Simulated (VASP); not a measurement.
## Mn2Hg5: single point with PBE

The system is Mn2Hg5.

```
Mn Hg
1.0
     9.75770    0.00000    0.00000
     0.00000    9.75770    0.00000
     0.00000    0.00000    2.99800
Mn Hg
4 10
Direct
  0.18000 0.68000 0.50000
  0.32000 0.18000 0.50000
  0.82000 0.32000 0.50000
  0.68000 0.82000 0.50000
  0.06300 0.20400 0.00000
  0.79600 0.06300 0.00000
  0.93700 0.79600 0.00000
  0.20400 0.93700 0.00000
  0.56300 0.29600 0.00000
  0.29600 0.43700 0.00000
  0.43700 0.70400 0.00000
  0.70400 0.56300 0.00000
  0.00000 0.50000 0.00000
  0.50000 0.00000 0.00000
```

- Program: VASP 6.6.1
- Task: single point
- Functional: PBE
- Potentials or basis: VASP PAW PBE potentials, release 64 (Mn_pv, Hg)
- Cutoff: 520 eV
- k mesh: 3 × 3 × 10
- Occupations: fermi-dirac, width 0.05 eV
- Spin: collinear spin, antiferromagnetic start
- Starting moments: [4.5, 4.5, -4.5, -4.5, 0.0, 0.0, 0.0, 0.0, 0.0, 0.0, 0.0, 0.0, 0.0, 0.0] μB
- Dipole correction: no
- Further INCAR settings: ALGO = Normal; EDIFF = 1e-07; NBANDS = 103

* Pressure: 3.1 GPa
* Largest force: 0.069 eV/Å
* Band gap on the k mesh: zero (filled and empty bands overlap)
* Net moment: 0.00 μB per cell
* Site moments: Mn +3.76, -3.76 (each value once); Hg +0.00, +0.03, -0.00, -0.03 (each value once) μB
* Valence electrons inside the program's atomic spheres: Mn 11.40; Hg 10.53, 10.57 (each value once)

Forces in eV/Å, atoms in the order of the input:
```
Mn   0.034  0.055  0.000
Mn  -0.034  0.055  0.000
Mn  -0.034 -0.055  0.000
Mn   0.034 -0.055  0.000
Hg   0.059  0.023  0.000
Hg   0.020  0.066  0.000
Hg  -0.059 -0.023  0.000
Hg  -0.020 -0.066  0.000
Hg   0.059 -0.023  0.000
Hg   0.020 -0.066  0.000
Hg  -0.059  0.023  0.000
Hg  -0.020  0.066  0.000
Hg   0.000  0.000  0.000
Hg   0.000  0.000  0.000
```

Stress tensor (GPa, compression positive):
```
3.74 0.00 0.00
0.00 3.50 0.00
0.00 0.00 2.21
```

Levels at points of the mesh, in eV from the Fermi level:
Spin up:
```csv
k point,band 82,band 83,band 84,band 85,band 86,band 87,band 88,band 89,band 90,band 91
"(0.00, 0.00, 0.00)",-1.85,-1.35,-1.11,-0.69,-0.50,-0.35,-0.25,0.04,0.06,0.62
"(0.00, 0.00, 0.50)",-1.22,-1.11,-0.59,-0.55,-0.45,-0.20,0.04,0.07,0.52,0.88
```
Spin down:
| k point | band 83 | band 84 | band 85 | band 86 | band 87 | band 88 | band 89 | band 90 |
| --- | --- | --- | --- | --- | --- | --- | --- | --- |
| (0.00, 0.00, 0.00) | -1.35 | -1.11 | -0.69 | -0.50 | -0.35 | -0.25 | 0.04 | 0.06 |
| (0.00, 0.00, 0.50) | -1.11 | -0.59 | -0.55 | -0.45 | -0.20 | 0.04 | 0.07 | 0.52 |

It took 8.3 min on 1 × NVIDIA H100 80GB with 1 thread of AMD EPYC 7R13 Processor (Zen 3), with other jobs on the host, peak memory 2 GiB.

Caveat: the cell stands under pressure; the antiferromagnetic order is the one typed at the start, and another may lie lower; spin-orbit coupling is left out, which moves the levels of the heavy elements.
